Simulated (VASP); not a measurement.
A run of VASP 6.6.1:

The input INCAR:

```
PREC     = Accurate       # precision mode
ENCUT    = 1230           # plane-wave cutoff, eV
EDIFF    = 1E-7           # SCF threshold, eV
ISMEAR   = 0              # smearing method
SIGMA    = 0.1            # smearing width, eV
LREAL    = False          # projectors in reciprocal space
LASPH    = True           # aspherical terms in the spheres
NELM     = 120            # most SCF steps
ALGO     = Normal         # electronic algorithm
ISIF     = 3              # what is computed and relaxed
LWAVE    = False          # write WAVECAR
LCHARG   = False          # write CHGCAR
GGA      = PE             # functional
IBRION   = 2              # ionic algorithm
NSW      = 80             # ionic steps
EDIFFG   = -0.05          # ionic threshold
GGA_COMPAT= False        
NELMIN   = 4
```

Contents of KPOINTS:

```
Automatic mesh
0
Gamma
  9 9 4
```

POSCAR

```
HPb2
1.0
    2.8021801921      0.0000000000      0.0000000000
   -1.4010900961      2.4267592324      0.0000000000
    0.0000000000      0.0000000000      4.6332596094
Pb H
2 1
Direct
    0.6666666667      0.3333333333      0.7695834037
    0.3333333333      0.6666666667      0.2867085049
    0.0000000000      0.0000000000      0.0277080914
```

Potentials or basis: VASP PAW PBE potentials, release 64 (Pb_d, H_h).

Run with:

```sh
$ cat potpaw_PBE.64/Pb_d/POTCAR potpaw_PBE.64/H_h/POTCAR > POTCAR
$ mpirun -np 1 vasp_std > vasp.out
```

Hardware: 1 thread of Intel(R) Xeon(R) Platinum 8375C CPU @ 2.90GHz (Ice Lake) (shared host).

**Question.** How long does it take, and how much memory?

**Answer.** Run time: 7.6 min on 1 thread of Intel(R) Xeon(R) Platinum 8375C CPU @ 2.90GHz (Ice Lake), with other jobs on the host, peak memory 0.28 GiB. Counts: scf iterations 102, k points 43, ion steps 10.
